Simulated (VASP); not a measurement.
A run of VASP 6.6.1 is set up as follows.

INCAR

```
PREC     = Accurate       # precision mode
ENCUT    = 560            # plane-wave cutoff, eV
EDIFF    = 1E-6           # SCF threshold, eV
ISMEAR   = 1              # smearing method
SIGMA    = 0.1            # smearing width, eV
LREAL    = False          # projectors in reciprocal space
LASPH    = True           # aspherical terms in the spheres
NELM     = 120            # most SCF steps
ALGO     = Normal         # electronic algorithm
ISIF     = 2              # what is computed and relaxed
LWAVE    = False          # write WAVECAR
LCHARG   = True           # write CHGCAR
LELF     = True           # ELF
LVHAR    = True         
NBANDS   = 17             # bands
GGA_COMPAT= False
```

File KPOINTS:

```
Automatic mesh
0
Gamma
  11 11 11
```

POSCAR

```
AlIr
1.0
    2.9945550000      0.0000000000      0.0000000000
    0.0000000000      2.9945550000      0.0000000000
    0.0000000000      0.0000000000      2.9945550000
Al Ir
1 1
Direct
    0.0000000000      0.0000000000      0.0000000000
    0.5000000000      0.5000000000      0.5000000000
```

Potentials or basis: VASP PAW LDA potentials, release 64 (Al, Ir_sv_GW).

Launch:

```console
$ cat potpaw_LDA.64/Al/POTCAR potpaw_LDA.64/Ir_sv_GW/POTCAR > POTCAR
$ mpirun -np 1 vasp_std > vasp.out
```

Q: Estimate the pressure.

A: -6.5 GPa.

Q: Estimate the band gap on the k mesh.

A: Zero (bands 10 and 11 overlap by 1.26 eV).

Caveat: the cell stands under tension; spin-orbit coupling is left out, which moves the levels of the heavy elements.

Run time: the LDA single point behind this (2 atoms in its input) took 20 s (wall time) on one MPI rank of AMD EPYC 7R13 (Zen 3). The host was shared with other jobs.
